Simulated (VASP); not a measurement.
# GeSO in VASP: notebook

Runs on GeSO. Level: PBE+D3(BJ). Tasks: single point.

Everything below comes from runs of VASP 6.6.1. Logs are shortened: lines on timing, memory, paths and dates and some standing lists are left out, and cuts for length are marked.

**1. The cell of the first run**

The cell holds a slab with vacuum, 3 atoms: a = 3.171 Å, b = 3.171 Å, c = 32.000 Å, α = 90.00°, β = 90.00°, γ = 120.00°.

**2. Single point, PBE+D3(BJ)**

The input, INCAR:

```
PREC = Accurate
ENCUT = 520
EDIFF = 1E-6
ISMEAR = 0
SIGMA = 0.1
LREAL = F
LASPH = T
NELM = 120
ALGO = Normal
ISIF = 2
LWAVE = F
LCHARG = F
LDIPOL = T
IDIPOL = 3
DIPOL = 0.5 0.5 0.500
GGA = PE
IVDW = 12
NBANDS = 20
GGA_COMPAT = F
NELMDL = -8
```

The input, KPOINTS:

```
regular mesh
0
Gamma
  9 9 1
```

The input, POSCAR:

```
GeSO
1.0
    3.1714119376      0.0000000000      0.0000000000
   -1.5857059688      2.7465233038      0.0000000000
    0.0000000000      0.0000000000     32.0000000000
Ge O S
1 1 1
Direct
    0.0000000000      0.0000000000      0.5052357664
    0.3333333333      0.6666666667      0.5343866354
    0.6666666667      0.3333333333      0.4603775982
```

Potentials or basis: VASP PAW PBE potentials, release 64 (Ge_d, O, S).

Run with:

```bash
$ cat potpaw_PBE.64/Ge_d/POTCAR potpaw_PBE.64/O/POTCAR potpaw_PBE.64/S/POTCAR > POTCAR
$ mpirun -np 1 vasp_std > vasp.out
```

OUTCAR:

```text
PREC = Accurate
   ENCUT = 520
   EDIFF = 1E-6
   ISMEAR = 0
   LREAL = F
   LASPH = T
   NELM = 120
   ISIF = 2
   GGA = PE
   IVDW = 12
   NELMDL = -8
 IVDW          = 12

 ion  position               nearest neighbor table
   1  0.000  0.000  0.505-   2 2.05   2 2.05   2 2.05   3 2.33   3 2.33   3 2.33
   2  0.333  0.667  0.534-   1 2.05   1 2.05   1 2.05
   3  0.667  0.333  0.460-   1 2.33   1 2.33   1 2.33

  LATTYP: Found a hexagonal cell.
 ALAT       =     3.1714119376
 C/A-ratio  =    10.0901430119

  Lattice vectors:

 A1 = (   3.1714119376,   0.0000000000,   0.0000000000)
 A2 = (  -1.5857059688,   2.7465233038,   0.0000000000)
 A3 = (   0.0000000000,   0.0000000000,  32.0000000000)

Analysis of symmetry for initial positions (statically):
=====================================================================
 Subroutine PRICEL returns:
 Original cell was already a primitive cell.

 Routine SETGRP: Setting up the symmetry group for a
 hexagonal supercell.

 Subroutine GETGRP returns: Found  6 space group operations
 (whereof  6 operations were pure point group operations)
 out of a pool of 24 trial point group operations.

The static configuration has the point symmetry C_3v.

Analysis of symmetry for dynamics (positions and initial velocities):
=====================================================================
 Subroutine PRICEL returns:
 Original cell was already a primitive cell.

 Routine SETGRP: Setting up the symmetry group for a
 hexagonal supercell.

 Subroutine GETGRP returns: Found  6 space group operations
 (whereof  6 operations were pure point group operations)
 out of a pool of 24 trial point group operations.

The dynamic configuration has the point symmetry C_3v.

 Subroutine INISYM returns: Found  6 space group operations
 (whereof  6 operations are pure point group operations),
 and found     1 'primitive' translations

----------------------------------------------------------------------------------------

                                     Primitive cell

  volume of cell :     278.7314

  direct lattice vectors                    reciprocal lattice vectors
     3.171411938  0.000000000  0.000000000     0.315316969  0.182048337  0.000000000
    -1.585705969  2.746523304  0.000000000     0.000000000  0.364096674  0.000000000
     0.000000000  0.000000000 32.000000000     0.000000000  0.000000000  0.031250000

  length of vectors
     3.171411938  3.171411938 32.000000000     0.364096674  0.364096674  0.031250000

  position of ions in fractional coordinates (direct lattice)
     0.000000000  0.000000000  0.505235766
     0.333333333  0.666666667  0.534386635
     0.666666667  0.333333333  0.460377598

  ion indices of the primitive-cell ions
   primitive index   ion index
                 1           1
                 2           2
                 3           3

----------------------------------------------------------------------------------------

 KPOINTS: regular mesh

Automatic generation of k-mesh.
 Grid dimensions read from file:
 generate k-points for:    9    9    1

 Generating k-lattice:

  Cartesian coordinates                     Fractional coordinates (reciprocal lattice)
     0.035035219  0.020227593  0.000000000     0.111111111  0.000000000  0.000000000
     0.000000000  0.040455186  0.000000000     0.000000000  0.111111111  0.000000000
     0.000000000  0.000000000  0.031250000     0.000000000  0.000000000  1.000000000

  Length of vectors
     0.040455186  0.040455186  0.031250000

  Shift w.r.t. Gamma in fractional coordinates (k-lattice)
     0.000000000  0.000000000  0.000000000

 Subroutine IBZKPT returns following result:
 ===========================================

 Found     12 irreducible k-points:

 Following reciprocal coordinates:
            Coordinates               Weight
  0.000000  0.000000  0.000000      1.000000
  0.111111  0.000000  0.000000      6.000000
  0.222222 -0.000000  0.000000      6.000000
  0.333333  0.000000  0.000000      6.000000
  0.444444 -0.000000  0.000000      6.000000
  0.111111  0.111111  0.000000      6.000000
  0.222222  0.111111  0.000000     12.000000
  0.333333  0.111111  0.000000     12.000000
  0.444444  0.111111  0.000000      6.000000
  0.222222  0.222222  0.000000      6.000000
  0.333333  0.222222  0.000000     12.000000
  0.333333  0.333333  0.000000      2.000000
   k-points           NKPTS =     12   k-points in BZ     NKDIM =     12   number of bands    NBANDS=     20
   number of dos      NEDOS =    301   number of ions     NIONS =      3
   total plane-waves  NPLWV = 138240
   dimension x,y,z NGX =    24 NGY =   24 NGZ =  240
   dimension x,y,z NGXF=    48 NGYF=   48 NGZF=  480
   ions per type =               1   1   1
   NGX,Y,Z   is equivalent  to a cutoff of  12.58, 12.58, 12.47 a.u.
   NGXF,Y,Z  is equivalent  to a cutoff of  25.16, 25.16, 24.94 a.u.
 SYSTEM =  unknown system
   PREC   = accura    normal or accurate (medium, high low for compatibility)
   ISTART =      0    job   : 0-new  1-cont  2-samecut
   ICHARG =      2    charge: 1-file 2-atom 10-const
   ISPIN  =      1    spin polarized calculation?
   LNONCOLLINEAR =      F non collinear calculations
   LSORBIT =      F    spin-orbit coupling
   LASPH  =      T    aspherical Exc in radial PAW
   ENCUT  =  520.0 eV  38.22 Ry    6.18 a.u.   5.90  5.90 59.50*2*pi/ulx,y,z
   NELM   =    120;   NELMIN=  2; NELMDL= -8     # of ELM steps
   EDIFF  = 0.1E-05   stopping-criterion for ELM
   LREAL  =      F    real-space projection
   EDIFFG = 0.1E-04   stopping-criterion for IOM
   NSW    =      0    number of steps for IOM
   IBRION =     -1    ionic relax: 0-MD 1-quasi-New 2-CG
   NFREE  =      0    steps in history (QN), initial steepest desc. (CG)
   ISIF   =      2    stress and relaxation
   ISYM   =      2    0-nonsym 1-usesym 2-fastsym
   POTIM  = 0.5000    time-step for ionic-motion
   TEBEG  =    0.0;   TEEND  =   0.0 temperature during run
   PSTRESS=    0.0 pullay stress
   NELECT =      26.0000    total number of electrons
   NUPDOWN=      -1.0000    fix difference up-down
   EMIN   =  10.00;   EMAX   =-10.00  energy-range for DOS
   EFERMI =   0.00;   METHOD = LEGACY
   ISMEAR =     0;   SIGMA  =   0.10  broadening in eV -4-tet -1-fermi 0-gaus
   EFERMI_NEDOS =   21; number of points for ismear=-14 and -15
   IALGO  =     38    algorithm
   IMIX   =      4    mixing-type and parameters
     AMIX     =   0.40;   BMIX     =  1.00
     AMIX_MAG =   1.60;   BMIX_MAG =  1.00
  volume/ion in A,a.u.               =      92.91       626.99
  Fermi-wavevector in a.u.,A,eV,Ry     =   0.742456  1.403038  7.500085  0.551241
  Thomas-Fermi vector in A             =   1.837339
   LORBIT       =      0    0 simple, 1 ext, 2 COOP (PROOUT), +10 PAW based schemes
   GGA     = PE    functional components
   LHFCALC =     F    Hartree Fock is set to
   AEXX    =    0.0000 exact exchange contribution
   IVDW    =    12    specifies the selected vdW correction
   LEPSILON=     F    determine dielectric tensor
   LRPA    =     F    only Hartree local field effects (RPA)
 non-spin polarized calculation
 Gauss-broadening in eV      SIGMA  =   0.10
  energy-cutoff  :      520.00
  volume of cell :      278.73
 maximum number of plane-waves:      7546
 NGX is ok and might be reduce to    24
   NGX = 11   NGY = 11   NGZ =119

 dipolmoment           0.000000      0.000000     -0.000006 electrons x Angstroem

 number of electron      26.0000028 magnetization

 dipolmoment           0.000000      0.000000      0.042765 electrons x Angstroem

 Free energy of the ion-electron system (eV)
  ---------------------------------------------------
  ext. energy  EPLUGINS =         0.00000000
  ---------------------------------------------------
  free energy    TOTEN  =       -15.35484714 eV

  energy without entropy =      -15.35484654  energy(sigma->0) =      -15.35484684

 E-fermi :  -3.9706     XC(G=0):  -2.0175

 val. band max:       -4.2609041934   @ k =   0.0000   0.0000   0.0000
 cond. band min:      -3.6917609370   @ k =   0.0000   0.0000   0.0000
 fundamental gap:      0.5691432564
 Fermi energy:        -3.9705648719

 k-point     1 :       0.0000    0.0000    0.0000
  band No.  band energies     occupation
      1     -29.4812      2.00000
      2     -29.4790      2.00000
      3     -29.4790      2.00000
      4     -29.4324      2.00000
      5     -29.4324      2.00000
      6     -23.7489      2.00000
[... 12 lines left out ...]
     19       1.9241      0.00000
     20       1.9241      0.00000

 k-point     2 :       0.1111    0.0000    0.0000
  band No.  band energies     occupation
      1     -29.4939      2.00000
      2     -29.4741      2.00000
      3     -29.4711      2.00000
      4     -29.4356      2.00000
      5     -29.4311      2.00000
      6     -23.6338      2.00000
[... 12 lines left out ...]
     19       2.2936      0.00000
     20       2.2956      0.00000

 k-point     3 :       0.2222   -0.0000    0.0000
  band No.  band energies     occupation
      1     -29.5219      2.00000
      2     -29.4654      2.00000
      3     -29.4591      2.00000
      4     -29.4397      2.00000
      5     -29.4240      2.00000
      6     -23.3208      2.00000
[... 12 lines left out ...]
     19       2.9736      0.00000
     20       2.9787      0.00000

 k-point     4 :       0.3333    0.0000    0.0000
  band No.  band energies     occupation
      1     -29.5540      2.00000
      2     -29.4621      2.00000
      3     -29.4592      2.00000
      4     -29.4308      2.00000
      5     -29.4092      2.00000
      6     -22.9192      2.00000
[... 153 lines left out ...]
 k-point    11 :       0.3333    0.2222    0.0000
  band No.  band energies     occupation
      1     -29.5531      2.00000
      2     -29.4844      2.00000
      3     -29.4462      2.00000
      4     -29.4280      2.00000
      5     -29.4102      2.00000
      6     -22.4969      2.00000
[... 12 lines left out ...]
     19       5.6757      0.00000
     20       6.0120      0.00000

 k-point    12 :       0.3333    0.3333    0.0000
  band No.  band energies     occupation
      1     -29.5444      2.00000
      2     -29.4955      2.00000
      3     -29.4320      2.00000
      4     -29.4287      2.00000
      5     -29.4230      2.00000
      6     -22.4153      2.00000
[... 12 lines left out ...]
     19       6.7154      0.00000
     20       6.8031      0.00000

------------------------ aborting loop because EDIFF is reached ----------------------------------------

 vacuum level on the upper side and lower side of the slab       (xc-potential included)         0.328        -0.448

 Edisp (eV)   -0.52278

 E8    (eV) :    -0.2133

  FORCE on cell =-STRESS in cart. coord.  units (eV):
  Direction    XX          YY          ZZ          XY          YZ          ZX
  --------------------------------------------------------------------------------------
  -------------------------------------------------------------------------------------
  Total       0.02991     0.02991    -0.03600     0.00000     0.00000     0.00000
  in kB       0.17194     0.17194    -0.20691     0.00000     0.00000     0.00000
  external pressure =        0.05 kB  Pullay stress =        0.00 kB

 VOLUME and BASIS-vectors are now :
 -----------------------------------------------------------------------------
  energy-cutoff  :      520.00
  volume of cell :      278.73
      direct lattice vectors                 reciprocal lattice vectors
     3.171411938  0.000000000  0.000000000     0.315316969  0.182048337  0.000000000
    -1.585705969  2.746523304  0.000000000     0.000000000  0.364096674  0.000000000
     0.000000000  0.000000000 32.000000000     0.000000000  0.000000000  0.031250000

 POSITION                                       TOTAL-FORCE (eV/Angst)
 -----------------------------------------------------------------------------------
      0.00000      0.00000     16.16754         0.000000     -0.000000     -0.049288
     -0.00000      1.83102     17.10037        -0.000000      0.000000      0.030964
      1.58571      0.91551     14.73208         0.000000      0.000000      0.018325
 -----------------------------------------------------------------------------------
    total drift:                               -0.000001     -0.000000     -0.000442

  FREE ENERGIE OF THE ION-ELECTRON SYSTEM (eV)
  ---------------------------------------------------
  free  energy   TOTEN  =       -15.8776254556 eV

  energy  without entropy=      -15.8776248584  energy(sigma->0) =      -15.87762516

 vacuum level on the upper side and lower side of the slab         2.227         1.343
```

It took 4.2 min on 1 thread of Intel Xeon 8259CL, shared host; peak memory 0.41 GiB.

What came out:

```
Free energy                : -15.8776 eV
Largest force              : 0.049 eV/Å
Band gap on the k mesh     : 0.57 eV
Dispersion energy per atom : -0.174 eV
```

Forces in eV/Å, atoms in the order of the input:
```
Ge   0.000  0.000 -0.049
O    0.000  0.000  0.031
S    0.000  0.000  0.018
```

Levels at points of the mesh, in eV from the valence-band top:
```tsv
k point	band 11	band 12	band 13	band 14	band 15	band 16
(0.00, 0.00, 0.00)	-2.14	0.00	0.00	0.57	5.01	5.35
```

Caveat: semilocal functionals underestimate gaps, and a narrow one can read as zero.

**3. Single point, PBE+D3(BJ) (strain along x -0.020, then relaxed in part)**

The input, INCAR:

```
SYSTEM = GeSO
PREC     = Accurate       ! precision mode
ENCUT    = 520            ! plane-wave cutoff, eV
EDIFF    = 1E-6           ! SCF threshold, eV
ISMEAR   = 0              ! smearing method
SIGMA    = 0.02           ! smearing width, eV
LREAL    = .False.        ! projectors in reciprocal space
LASPH    = .True.         ! aspherical terms in the spheres
NELM     = 120            ! most SCF steps
ALGO     = Normal         ! electronic algorithm
ISIF     = 2              ! what is computed and relaxed
LWAVE    = .False.        ! write WAVECAR
LCHARG   = .False.        ! write CHGCAR
LDIPOL   = .True.       
IDIPOL   = 3            
DIPOL    = 0.5 0.5 0.500
GGA      = PE             ! functional
IVDW     = 12             ! dispersion correction
NBANDS   = 20             ! bands
GGA_COMPAT= .False.      
NELMDL   = -8
```

The input, KPOINTS:

```
Automatic mesh
0
Gamma
  15 15 1
  0 0 0
```

The input, POSCAR:

```
GeSO
1.0
    3.1078572137      0.0000000000      0.0000000000
   -1.5539286068      2.7464115290      0.0000000000
    0.0000000000      0.0000000000     32.0000000000
Ge O S
1 1 1
Direct
   -0.0029310084     -0.0058620168      0.5052413532
    0.3368562076      0.6737124152      0.5347161978
    0.6660748008      0.3321496015      0.4600424489
```

Potentials or basis: VASP PAW PBE potentials, release 64 (Ge_d, O, S).

Run with:

```bash
$ cat potpaw_PBE.64/Ge_d/POTCAR potpaw_PBE.64/O/POTCAR potpaw_PBE.64/S/POTCAR > POTCAR
$ mpirun -np 1 vasp_std > vasp.out
```

Run time: 19 min. Hardware: 1 thread of Intel Xeon 8259CL, shared host; peak memory 0.62 GiB.

It converged, with:

```yaml
Free_energy: -15.8663 eV
Largest_force: 0.063 eV/Å
Band_gap_on_the_k_mesh: 0.39 eV
Dispersion_energy_per_atom: -0.178 eV
```

Forces on the atoms (eV/Å):
```
Ge   0.000  0.006 -0.062
O    0.000 -0.005  0.036
S    0.000 -0.001  0.027
```

Levels at points of the mesh, in eV from the valence-band top:
| k point | band 10 | band 11 | band 12 | band 13 | band 14 | band 15 | band 16 | band 17 |
| --- | --- | --- | --- | --- | --- | --- | --- | --- |
| (0.00, 0.00, 0.00) | -3.54 | -2.51 | -0.23 | 0.00 | 0.39 | 4.83 | 5.19 | 5.51 |

Caveat: the cell differs from its parent crystal (strain along x -0.020, then relaxed in part); semilocal functionals underestimate gaps, and a narrow one can read as zero.

**4. Single point, PBE+D3(BJ) (strain along x +0.020, then relaxed in part)**

The input, INCAR:

```
SYSTEM = GeSO
PREC     = Accurate       ! precision mode
ENCUT    = 520            ! plane-wave cutoff, eV
EDIFF    = 1E-6           ! SCF threshold, eV
ISMEAR   = 0              ! smearing method
SIGMA    = 0.02           ! smearing width, eV
LREAL    = .FALSE.        ! projectors in reciprocal space
LASPH    = .TRUE.         ! aspherical terms in the spheres
NELM     = 120            ! most SCF steps
ALGO     = Normal         ! electronic algorithm
ISIF     = 2              ! what is computed and relaxed
LWAVE    = .FALSE.        ! write WAVECAR
LCHARG   = .FALSE.        ! write CHGCAR
LDIPOL   = .TRUE.       
IDIPOL   = 3            
DIPOL    = 0.5 0.5 0.500
GGA      = PE             ! functional
IVDW     = 12             ! dispersion correction
NBANDS   = 20             ! bands
GGA_COMPAT= .FALSE.      
NELMDL   = -8
```

The input, KPOINTS:

```
Automatic mesh
0
G
  15 15 1
  0 0 0
```

The input, POSCAR:

```
GeSO
1.0
    3.2347085285      0.0000000000      0.0000000000
   -1.6173542643      2.7464115290      0.0000000000
    0.0000000000      0.0000000000     32.0000000000
Ge O S
1 1 1
Direct
    0.0028797676      0.0057595351      0.5052374515
    0.3295783850      0.6591567701      0.5340930019
    0.6675418474      0.3350836948      0.4606695465
```

Run with:

```bash
$ cat potpaw_PBE.64/Ge_d/POTCAR potpaw_PBE.64/O/POTCAR potpaw_PBE.64/S/POTCAR > POTCAR
$ mpirun -np 1 vasp_std > vasp.out
```

It took 19 min on 1 thread of Intel Xeon 8259CL, shared host; peak memory 0.64 GiB.

Results (log left out):

| Item | Value |
| --- | --- |
| Free energy | -15.8703 eV |
| Largest force | 0.056 eV/Å |
| Band gap on the k mesh | 0.56 eV |
| Dispersion energy per atom | -0.171 eV |

Forces in eV/Å, atoms in the order of the input:
```
Ge   0.000 -0.008 -0.056
O    0.000  0.006  0.033
S    0.000  0.002  0.023
```

Levels at points of the mesh, in eV from the valence-band top:
| k point | band 10 | band 11 | band 12 | band 13 | band 14 | band 15 | band 16 | band 17 |
| --- | --- | --- | --- | --- | --- | --- | --- | --- |
| (0.00, 0.00, 0.00) | -3.15 | -2.00 | -0.19 | 0.00 | 0.56 | 4.86 | 5.37 | 5.86 |

Caveat: the cell differs from its parent crystal (strain along x +0.020, then relaxed in part); semilocal functionals underestimate gaps, and a narrow one can read as zero.

**5. Summary**

```tsv
cell	k mesh	smearing	gap on the mesh (eV)	largest force (eV/Å)
a = 3.171, b = 3.171, c = 32.000 Å, angles 90.0, 90.0, 120.0°, 3 atoms, atomic positions A	9 × 9 × 1	gaussian 0.1 eV	0.57	0.05
a = 3.108, b = 3.156, c = 32.000 Å, angles 90.0, 90.0, 119.5°, 3 atoms, atomic positions B	15 × 15 × 1	gaussian 0.02 eV	0.39	0.06
a = 3.235, b = 3.187, c = 32.000 Å, angles 90.0, 90.0, 120.5°, 3 atoms, atomic positions C	15 × 15 × 1	gaussian 0.02 eV	0.56	0.06
```

Alike in all rows: task single point; level PBE+D3(BJ); potentials or basis VASP PAW PBE potentials, release 64 (Ge_d, O, S); no spin polarisation; cutoff (eV) 520.

Caveats: semilocal functionals underestimate gaps, and a narrow one can read as zero.

Absolute energies hang on the potentials; compare differences alone.
